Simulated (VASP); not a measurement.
# Zn8Se7S (P1) in VASP: single point with PBEsol

Aim: the single point of Zn8Se7S with PBEsol.

Everything below comes from runs of VASP 6.6.1. Logs are shortened: lines on timing, memory, paths and dates and some standing lists are left out, and cuts for length are marked.

## Step 1: The cell of the first run

The typed cell holds 64 atoms: a = 11.197 Å, b = 11.197 Å, c = 11.197 Å, α = 90.00°, β = 90.00°, γ = 90.00°.

## Step 2: Single point, PBEsol

Contents of INCAR:

```
SYSTEM = Zn8Se7S
PREC = Accurate
ENCUT = 500
EDIFF = 1E-6
ISMEAR = -1
SIGMA = 0.05
LREAL = Auto
LASPH = .True.
NELM = 120
ALGO = Normal
ISIF = 2
LWAVE = .False.
LCHARG = .False.
GGA = PS
NBANDS = 326
ISYM = -1
GGA_COMPAT = .False.
```

Contents of KPOINTS:

```
explicit points
1
Reciprocal
  0.25000000   0.25000000   0.25000000 1
```

Contents of POSCAR:

```
Zn8Se7S
1.0
   11.1971577658      0.0000000000      0.0000000000
    0.0000000000     11.1971577658      0.0000000000
    0.0000000000      0.0000000000     11.1971577658
Zn Se S
32 28 4
Direct
    0.0000940000      0.0009990000      0.9992590000
    0.9957330000      0.9959810000      0.5036830000
    0.9957200000      0.4966210000      0.0042320000
    0.9953480000      0.4955420000      0.5046650000
    0.4967400000      0.9957930000      0.0045490000
    0.5011570000      0.0007010000      0.5001920000
    0.5011830000      0.5000830000      0.9995760000
    0.5015150000      0.5011410000      0.4991040000
    0.2491270000      0.2500030000      0.9995600000
    0.2487330000      0.2488660000      0.4991420000
    0.2534160000      0.7542780000      0.0044090000
    0.2491380000      0.7493390000      0.5001480000
    0.7544120000      0.2534040000      0.0041790000
    0.7548770000      0.2543780000      0.5045540000
    0.7501720000      0.7491380000      0.9993110000
    0.7543830000      0.7539850000      0.5036380000
    0.2534360000      0.9958150000      0.2459730000
    0.2490870000      0.0007880000      0.7502050000
    0.2490940000      0.4999940000      0.2508980000
    0.2486640000      0.5012110000      0.7514180000
    0.7501830000      0.0009280000      0.2511270000
    0.7545280000      0.9960090000      0.7468240000
    0.7544690000      0.4966120000      0.2461910000
    0.7549980000      0.4956060000      0.7457100000
    0.9957770000      0.2534200000      0.2461650000
    0.9953930000      0.2544710000      0.7458240000
    0.0000810000      0.7490420000      0.2512130000
    0.9958020000      0.7540680000      0.7468710000
    0.5011730000      0.2499850000      0.2509790000
    0.5015460000      0.2489550000      0.7513630000
    0.4968270000      0.7543380000      0.2459400000
    0.5011950000      0.7494110000      0.7502640000
    0.1246720000      0.1248130000      0.1256450000
    0.1218530000      0.1247910000      0.6249520000
    0.1246480000      0.6247620000      0.1244260000
    0.1218750000      0.6247640000      0.6250250000
    0.6252740000      0.1247800000      0.1244150000
    0.6279180000      0.1247340000      0.6251160000
    0.6253490000      0.6247770000      0.1256260000
    0.6278790000      0.6246870000      0.6250490000
    0.3750110000      0.3747970000      0.1250080000
    0.3748680000      0.3748050000      0.6250440000
    0.3748940000      0.8747610000      0.6250270000
    0.8750320000      0.8747620000      0.1250280000
    0.3746120000      0.1234100000      0.3736860000
    0.3752460000      0.1234040000      0.8763940000
    0.3752490000      0.6261560000      0.3735890000
    0.3747120000      0.6261390000      0.8763490000
    0.8753330000      0.1260800000      0.3763380000
    0.8746140000      0.1261080000      0.8736580000
    0.8746320000      0.6233890000      0.3764570000
    0.8751940000      0.6234200000      0.8736970000
    0.1219650000      0.3746840000      0.3751140000
    0.1219070000      0.3747790000      0.8750450000
    0.1246250000      0.8753940000      0.3750640000
    0.1246330000      0.8742010000      0.8749780000
    0.6279760000      0.3748540000      0.3750210000
    0.6279900000      0.3747940000      0.8749890000
    0.6252630000      0.8741600000      0.3750250000
    0.6252590000      0.8754140000      0.8750560000
    0.3749610000      0.8747350000      0.1250100000
    0.8750080000      0.3747510000      0.1250580000
    0.8748510000      0.3745890000      0.6250000000
    0.8748230000      0.8746280000      0.6250060000
```

Potentials or basis: VASP PAW PBE potentials, release 64 (Zn, Se, S).

On the command line:

```
$ cat potpaw_PBE.64/Zn/POTCAR potpaw_PBE.64/Se/POTCAR potpaw_PBE.64/S/POTCAR > POTCAR
$ mpirun -np 1 vasp_std > vasp.out
```

OUTCAR:

```text
SYSTEM = Zn8Se7S
   PREC = Accurate
   ENCUT = 500
   EDIFF = 1E-6
   ISMEAR = -1
   LREAL = Auto
   LASPH = .True.
   NELM = 120
   ISIF = 2
   GGA = PS
   ISYM = -1

 ion  position               nearest neighbor table
   1  0.000  0.001  0.999-  33 2.42  56 2.43  50 2.43  44 2.44
   2  0.996  0.996  0.504-  64 2.35  34 2.43  49 2.44  55 2.45
   3  0.996  0.497  0.004-  62 2.35  54 2.44  35 2.44  52 2.44
   4  0.995  0.496  0.505-  63 2.34  36 2.43  51 2.44  53 2.44
   5  0.497  0.996  0.005-  61 2.35  46 2.44  37 2.44  60 2.45
   6  0.501  0.001  0.500-  38 2.43  45 2.43  59 2.43  43 2.44
[... 56 lines left out ...]
  63  0.875  0.375  0.625-  14 2.33  26 2.34  24 2.34   4 2.34
  64  0.875  0.875  0.625-  16 2.34  28 2.35  22 2.35   2 2.35

IMPORTANT INFORMATION: All symmetrisations will be switched off!
NOSYMM: (Re-)initialisation of all symmetry stuff for point group C_1.

----------------------------------------------------------------------------------------

                                     Primitive cell

  volume of cell :    1403.8587

  direct lattice vectors                    reciprocal lattice vectors
    11.197157766  0.000000000  0.000000000     0.089308378  0.000000000  0.000000000
     0.000000000 11.197157766  0.000000000     0.000000000  0.089308378  0.000000000
     0.000000000  0.000000000 11.197157766     0.000000000  0.000000000  0.089308378

  length of vectors
    11.197157766 11.197157766 11.197157766     0.089308378  0.089308378  0.089308378

  position of ions in fractional coordinates (direct lattice)
     0.000094000  0.000999000  0.999259000
     0.995733000  0.995981000  0.503683000
     0.995720000  0.496621000  0.004232000
     0.995348000  0.495542000  0.504665000
     0.496740000  0.995793000  0.004549000
     0.501157000  0.000701000  0.500192000
[... 56 lines left out ...]
     0.874851000  0.374589000  0.625000000
     0.874823000  0.874628000  0.625006000

  ion indices of the primitive-cell ions
   primitive index   ion index
                 1           1
                 2           2
                 3           3
                 4           4
                 5           5
                 6           6
[... 56 lines left out ...]
                63          63
                64          64

----------------------------------------------------------------------------------------

 KPOINTS: explicit points

Read explicit list of k-points.

 Found      1 k-points:

 Following reciprocal coordinates:
            Coordinates               Weight
  0.250000  0.250000  0.250000      1.000000
   k-points           NKPTS =      1   k-points in BZ     NKDIM =      1   number of bands    NBANDS=    326
   number of dos      NEDOS =    301   number of ions     NIONS =     64
   total plane-waves  NPLWV = 592704
   dimension x,y,z NGX =    84 NGY =   84 NGZ =   84
   dimension x,y,z NGXF=   168 NGYF=  168 NGZF=  168
   ions per type =              32  28   4
   NGX,Y,Z   is equivalent  to a cutoff of  12.47, 12.47, 12.47 a.u.
   NGXF,Y,Z  is equivalent  to a cutoff of  24.94, 24.94, 24.94 a.u.
 SYSTEM =  Zn8Se7S
   PREC   = accura    normal or accurate (medium, high low for compatibility)
   ISTART =      0    job   : 0-new  1-cont  2-samecut
   ICHARG =      2    charge: 1-file 2-atom 10-const
   ISPIN  =      1    spin polarized calculation?
   LNONCOLLINEAR =      F non collinear calculations
   LSORBIT =      F    spin-orbit coupling
   LASPH  =      T    aspherical Exc in radial PAW
   ENCUT  =  500.0 eV  36.75 Ry    6.06 a.u.  20.41 20.41 20.41*2*pi/ulx,y,z
   NELM   =    120;   NELMIN=  2; NELMDL= -5     # of ELM steps
   EDIFF  = 0.1E-05   stopping-criterion for ELM
   LREAL  =      T    real-space projection
   EDIFFG = 0.1E-04   stopping-criterion for IOM
   NSW    =      0    number of steps for IOM
   IBRION =     -1    ionic relax: 0-MD 1-quasi-New 2-CG
   NFREE  =      0    steps in history (QN), initial steepest desc. (CG)
   ISIF   =      2    stress and relaxation
   ISYM   =     -1    0-nonsym 1-usesym 2-fastsym
   POTIM  = 0.5000    time-step for ionic-motion
   TEBEG  =    0.0;   TEEND  =   0.0 temperature during run
   PSTRESS=    0.0 pullay stress
   NELECT =     576.0000    total number of electrons
   NUPDOWN=      -1.0000    fix difference up-down
   EMIN   =  10.00;   EMAX   =-10.00  energy-range for DOS
   EFERMI =   0.00;   METHOD = LEGACY
   ISMEAR =    -1;   SIGMA  =   0.05  broadening in eV -4-tet -1-fermi 0-gaus
   EFERMI_NEDOS =   21; number of points for ismear=-14 and -15
   IALGO  =     38    algorithm
   IMIX   =      4    mixing-type and parameters
     AMIX     =   0.40;   BMIX     =  1.00
     AMIX_MAG =   1.60;   BMIX_MAG =  1.00
  volume/ion in A,a.u.               =      21.94       148.03
  Fermi-wavevector in a.u.,A,eV,Ry     =   1.216488  2.298829 20.134490  1.479843
  Thomas-Fermi vector in A             =   2.351840
   LORBIT       =      0    0 simple, 1 ext, 2 COOP (PROOUT), +10 PAW based schemes
   GGA     = PS    functional components
   LHFCALC =     F    Hartree Fock is set to
   AEXX    =    0.0000 exact exchange contribution
   IVDW    =     0    specifies the selected vdW correction
   LEPSILON=     F    determine dielectric tensor
   LRPA    =     F    only Hartree local field effects (RPA)
 non-spin polarized calculation
  energy-cutoff  :      500.00
  volume of cell :     1403.86
 maximum number of plane-waves:     35643
 NGX is ok and might be reduce to    84

 number of electron     576.0000194 magnetization

 Free energy of the ion-electron system (eV)
  ---------------------------------------------------
  ext. energy  EPLUGINS =         0.00000000
  ---------------------------------------------------
  free energy    TOTEN  =      -219.79063761 eV

  energy without entropy =     -219.79063761  energy(sigma->0) =     -219.79063761

 E-fermi :   2.7953     XC(G=0):  -9.6549

 val. band max:        1.5834837084   @ k =   0.2500   0.2500   0.2500
 cond. band min:       4.0219296571   @ k =   0.2500   0.2500   0.2500
 fundamental gap:      2.4384459487
 Fermi energy:         2.7952822531

 k-point     1 :       0.2500    0.2500    0.2500
  band No.  band energies     occupation
      1     -11.5728      2.00000
      2     -11.3261      2.00000
      3     -11.3134      2.00000
      4     -11.3019      2.00000
      5     -11.1231      2.00000
      6     -11.1095      2.00000
[... 292 lines left out ...]
    299       5.1717      0.00000
    300       5.2313      0.00000
 [bands above 300 left out]

------------------------ aborting loop because EDIFF is reached ----------------------------------------

  FORCE on cell =-STRESS in cart. coord.  units (eV):
  Direction    XX          YY          ZZ          XY          YZ          ZX
  --------------------------------------------------------------------------------------
  -------------------------------------------------------------------------------------
  Total        2.1230410      2.1191155      2.1232510     -3.0090742     -3.0305864     -2.8602445
  in kB        2.4229563      2.4184762      2.4231959     -3.4341565     -3.4587077     -3.2643021
  external PRESSURE =       2.4215428 kB  Pullay stress =       0.0000000 kB

 VOLUME and BASIS-vectors are now :
 -----------------------------------------------------------------------------
  energy-cutoff  :      500.00
  volume of cell :     1403.86
      direct lattice vectors                 reciprocal lattice vectors
    11.197157766  0.000000000  0.000000000     0.089308378  0.000000000  0.000000000
     0.000000000 11.197157766  0.000000000     0.000000000  0.089308378  0.000000000
     0.000000000  0.000000000 11.197157766     0.000000000  0.000000000  0.089308378

 POSITION                                       TOTAL-FORCE (eV/Angst)
 -----------------------------------------------------------------------------------
      0.00105      0.01119     11.18886         0.004534     -0.002841      0.005610
     11.14938     11.15216      5.63982         0.000337     -0.009136      0.004663
     11.14923      5.56074      0.04739         0.005965      0.001329      0.006689
     11.14507      5.54866      5.65081        -0.000004     -0.008296      0.010340
      5.56208     11.15005      0.05094         0.006687     -0.004148      0.003005
      5.61153      0.00785      5.60073        -0.000789     -0.002179      0.004495
[... 56 lines left out ...]
      9.79584      4.19433      6.99822         0.001159      0.006480     -0.006603
      9.79553      9.79335      6.99829         0.002205      0.008783     -0.005568
 -----------------------------------------------------------------------------------
    total drift:                               -0.003472      0.016978     -0.006224

  FREE ENERGIE OF THE ION-ELECTRON SYSTEM (eV)
  ---------------------------------------------------
  free  energy   TOTEN  =      -219.7906376121 eV

  energy  without entropy=     -219.7906376119  energy(sigma->0) =     -219.79063761
```

Wall time 27 min (1 thread of Intel Xeon 8259CL, shared host); peak memory 1.2 GiB.

Results:

| Item | Value |
| --- | --- |
| Free energy | -219.7906 eV |
| Pressure | 0.2 GPa |
| Largest force | 0.017 eV/Å |
| Band gap on the k mesh | 2.44 eV |

Forces in eV/Å, atoms in the order of the input:
```
Zn   0.005 -0.003  0.006
Zn   0.000 -0.009  0.005
Zn   0.006  0.001  0.007
Zn   0.000 -0.008  0.010
Zn   0.007 -0.004  0.003
Zn  -0.001 -0.002  0.004
Zn   0.002 -0.002  0.001
Zn  -0.002 -0.002  0.003
Zn   0.009  0.000  0.003
Zn   0.005  0.002  0.005
Zn   0.011  0.001  0.008
Zn   0.005 -0.001  0.004
Zn   0.011  0.007  0.010
Zn   0.005  0.000  0.010
Zn   0.003  0.002  0.003
Zn   0.004 -0.001  0.007
Zn   0.008 -0.008  0.000
Zn   0.008 -0.003  0.001
Zn   0.007 -0.002  0.004
Zn   0.004 -0.002  0.000
Zn   0.004 -0.002  0.002
Zn   0.002 -0.008  0.002
Zn   0.010  0.000  0.001
Zn   0.003 -0.008  0.001
Zn   0.007  0.003  0.004
Zn  -0.001  0.001 -0.001
Zn   0.005  0.000  0.001
Zn   0.000 -0.002  0.001
Zn   0.000  0.000 -0.001
Zn   0.000  0.000  0.001
Zn   0.005 -0.002  0.000
Zn  -0.001  0.000  0.000
Se  -0.006  0.000 -0.005
Se  -0.004  0.003 -0.002
Se  -0.008 -0.001 -0.004
Se  -0.004  0.003 -0.003
Se  -0.006 -0.002 -0.001
Se   0.002  0.004 -0.006
Se  -0.008  0.003 -0.001
Se   0.004  0.003 -0.004
Se  -0.006 -0.003 -0.001
Se  -0.001 -0.003  0.000
Se  -0.002  0.000 -0.001
Se  -0.004 -0.002 -0.002
Se  -0.003  0.000 -0.005
Se  -0.005  0.002 -0.002
Se  -0.002 -0.001 -0.002
Se  -0.005  0.002  0.002
Se  -0.004  0.001 -0.002
Se  -0.003  0.003 -0.003
Se  -0.006 -0.001 -0.006
Se  -0.001  0.003 -0.005
Se  -0.010  0.000 -0.007
Se  -0.006  0.003 -0.002
Se  -0.004  0.003 -0.003
Se  -0.005  0.004 -0.002
Se  -0.002  0.000 -0.001
Se  -0.001  0.004 -0.004
Se  -0.004  0.002 -0.005
Se  -0.001  0.004 -0.002
S   -0.014  0.006 -0.003
S   -0.014 -0.003 -0.010
S    0.001  0.006 -0.007
S    0.002  0.009 -0.006
```

Caveat: the PAW data sets were made with another functional, which shifts forces and pressure a little; a shifted mesh leaves out Γ, where band edges can lie.
